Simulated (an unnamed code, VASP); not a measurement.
## One calculation of PbS, two programs

```
CELL_PARAMETERS angstrom
0.00000 3.02430 2.96500
3.02430 0.00000 2.96500
3.02430 3.02430 0.00000
ATOMIC_POSITIONS crystal
Pb 0.00000 0.00000 0.00000
S 0.50000 0.50000 0.50000
```

Change from the starting cell: equal xx and yy strain of +2 %, crystal datasets.

Alike in both runs: task electric field gradients; functional LDA; k mesh 7 × 7 × 7; occupations fermi-dirac, width 0.01 eV; no spin polarisation.

|  | VASP | unnamed code |
| --- | --- | --- |
| version | VASP 6.6.1 | unnamed code |
| potentials or method | VASP PAW LDA potentials, release 64 (Pb_d, S), cutoff 400 eV | all-electron PAW with datasets made for the crystal, scalar-relativistic |

```tsv
	VASP	unnamed code	unnamed code less VASP
gap on the k mesh at the Fermi level (eV)	0.90	0.91	+0.007
pressure (GPa)	-4.4	-4.5	-0.02
traceless stress, the component that is largest in VASP (GPa)	1.34	1.32	-0.013
size of Vzz on the site where it differs most (V/Å²)	57.0	62.4	+5.35
```

LDA's correlation is that of Perdew and Zunger in VASP and of Perdew and Wang (1992) in the unnamed code. The unnamed code ran all-electron here, and VASP with PAW potentials.

Spin-orbit coupling is off throughout.

How long it took:

|  | VASP | unnamed code |
| --- | --- | --- |
| wall time | not given | 3.3 s |
| run on | 1 core | 1 thread |
| processor | Intel Xeon 8259CL | Intel Xeon 6975P-C (Granite Rapids) |
| launch command | `mpirun -np 1 vasp_std > vasp.out` | `dft run input.yaml --threads 1 --pin off --max-ram 3072MiB --backend cpu --events-out ev --progress --plain --runs-dir out` |

Each run was timed once on a shared host, so it is rough. A run may also have computed things that aren't shown. The unnamed code was a development build. These times show the scale of the cost.
